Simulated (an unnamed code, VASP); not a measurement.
Two plane-wave programs on MnO

```
Mn O
1.0
     0.00000    2.22391    2.22391
     2.22391    0.00000    2.22391
     2.22391    2.22391    0.00000
Mn O
1 1
Cartesian
  0.0000 0.0000 0.0000
  2.2239 2.2239 2.2239
```

Alike in both runs: functional r2SCAN50; k mesh 5 × 5 × 5; occupations fermi-dirac, width 0.05 eV; collinear spin.

```csv
,VASP,unnamed code
version,VASP 6.6.1,unnamed code
potentials or method,"VASP PAW PBE potentials, release 64 (Mn_pv, O)",unnamed-code PAW
plane-wave cutoff (eV),520,500
valence electrons in the cell,19,21
task,single point,band structure
```

VASP gave:

* gap on the k mesh at the Fermi level (eV): 5.35
* least direct gap on the mesh (eV): 7.37
* pressure (GPa): -2.6
* net moment per atom (μB): 2.50
* size of the moment on the site where the two differ most (μB): 4.65

Task: Which values does the unnamed code return?

Result: gap on the k mesh at the Fermi level (eV): 5.34; least direct gap on the mesh (eV): 7.33; pressure (GPa): -3.2; net moment per atom (μB): 2.50; size of the moment on the site where the two differ most (μB): 4.39.

VASP's potentials were made for PBE, not for r2SCAN50. Site moments also hang on the region over which each program counts them. VASP's potentials hold 19 valence electrons a cell and the unnamed code's 21, so a difference there can come from the potentials and not from the codes.

The k mesh is coarse, so the values compare programs but aren't converged. Noted on the unnamed code's run: the magnetic or orbital state may not be the lowest; the k mesh misses the band edges, so the gap on the mesh is wider than the one along the path.

Cost of the runs:

- unnamed code: 161 s of wall time on 2 threads of an Arm Neoverse V1, started by `dft run input.yaml --threads 2 --pin off --max-ram 5632MiB --backend cpu --events-out ev --progress --plain --runs-dir out`.

Each time is that of a single run on a shared host, so it is rough. A run may also have computed things that aren't shown. The unnamed code was a development build.
